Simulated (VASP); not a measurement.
Wanted: the native input for a VASP 6.6.1 run.

```yaml
Task: single point
Functional: r2SCAN
Potentials_or_basis: VASP PAW PBE potentials, release 64 (O, H, S)
Cutoff: 520 eV
k_mesh: 1 × 1 × 1
Occupations: fermi-dirac, width 0.02 eV
Spin: no spin polarisation
Dipole_correction: no
Further_INCAR_settings: LREAL = Auto; ALGO = Normal; EDIFF = 1e-06; NBANDS = 49
```

The system is H12SO8.

```
O H S
1.0
     6.33303    0.00000    0.00000
     0.00000    6.33303    0.00000
     0.00000    0.00000    6.33303
O H S
8 12 1
Cartesian
  5.9546 2.0300 3.0316
  0.8834 6.1568 3.9442
  3.2431 1.3945 2.4683
  3.2280 4.8888 4.5109
  2.4220 2.4288 5.2612
  5.1248 4.8652 2.6263
  4.9260 0.8787 5.5191
  6.7526 0.4073 7.0779
  5.1069 1.6395 3.0566
  6.2925 1.5937 2.2354
  0.3199 5.4260 3.5050
  0.3573 6.9870 3.7426
  2.9922 1.9096 1.8442
  2.4088 0.9477 2.7620
  2.9795 4.0848 5.0013
  2.3938 5.3401 4.4886
  2.0982 2.2758 4.3544
  3.0206 1.6791 5.3234
  4.3873 5.0526 3.2163
  5.3059 3.8516 2.7074
  5.8345 -0.1078 6.0838
```

These files were run (other wordings do the same):

POSCAR

```
H12SO8
1.0
    6.3330260000      0.0000000000      0.0000000000
    0.0000000000      6.3330260000      0.0000000000
    0.0000000000      0.0000000000      6.3330260000
O H S
8 12 1
Direct
    0.9402456267      0.3205418705      0.4786969136
    0.1394909795      0.9721734918      0.6227986432
    0.5120932711      0.2201948958      0.3897504921
    0.5097089448      0.7719532495      0.7122819328
    0.3824396110      0.3835133473      0.8307561030
    0.8092182157      0.7682267529      0.4146990712
    0.7778272188      0.1387488382      0.8714791318
    1.0662517413      0.0643136472      1.1176173917
    0.8063917628      0.2588809836      0.4826444736
    0.9936008474      0.2516490537      0.3529750233
    0.0505129775      0.8567784184      0.5534479094
    0.0564185273      1.1032640637      0.5909655195
    0.4724755591      0.3015304216      0.2912036047
    0.3803552993      0.1496441038      0.4361264268
    0.4704701986      0.6449997205      0.7897172694
    0.3779867634      0.8432146023      0.7087607093
    0.3313108141      0.3593542802      0.6875702074
    0.4769599872      0.2651339186      0.8405776322
    0.6927651963      0.7978176625      0.5078614868
    0.8378143403      0.6081768810      0.4275049558
    0.9212815485     -0.0170218786      0.9606466166
```

INCAR.step1

```
SYSTEM = H12SO8
PREC = Accurate ; ENCUT = 520
ISMEAR = -1 ; SIGMA = 0.02
LREAL = Auto ; LASPH = .TRUE.
NELM = 100 ; NBANDS = 49
GGA = PE ; ALGO = Normal
EDIFF = 1E-4 ; LWAVE = .TRUE.
LCHARG = .FALSE.
```

INCAR.step2

```
SYSTEM = H12SO8
PREC = Accurate ; ENCUT = 520
EDIFF = 1E-6 ; ISMEAR = -1
SIGMA = 0.02 ; LREAL = Auto
LASPH = .TRUE. ; NELM = 100
ALGO = Normal ; ISIF = 2
LWAVE = .FALSE. ; LCHARG = .FALSE.
METAGGA = R2SCAN ; LMIXTAU = .TRUE.
NBANDS = 49 ; ISTART = 1
```

KPOINTS

```
Automatic mesh
0
G
  1 1 1
  0 0 0
```

Potentials or basis: VASP PAW PBE potentials, release 64 (O, H, S).

The run is started by

```console
$ cat potpaw_PBE.64/O/POTCAR potpaw_PBE.64/H/POTCAR potpaw_PBE.64/S/POTCAR > POTCAR
$ cp INCAR.step1 INCAR
$ mpirun -np 1 vasp_gam > vasp.out
$ cp INCAR.step2 INCAR
$ mpirun -np 1 vasp_gam > vasp.out
```

Results of the run:

| Quantity | Value |
| --- | --- |
| Pressure | 1.4 GPa |
| Largest force | 9.703 eV/Å |

Caveat: the k points lie up to 0.99 Å⁻¹ apart, too coarse for converged energies, forces and pressures; the atoms stand as in a frame of molecular dynamics; the PAW data sets were made with another functional, which shifts forces and pressure a little.

Wall time 78 s on 1 thread of Intel(R) Xeon(R) Platinum 8488C (Sapphire Rapids), on a shared host, peak memory 0.33 GiB.
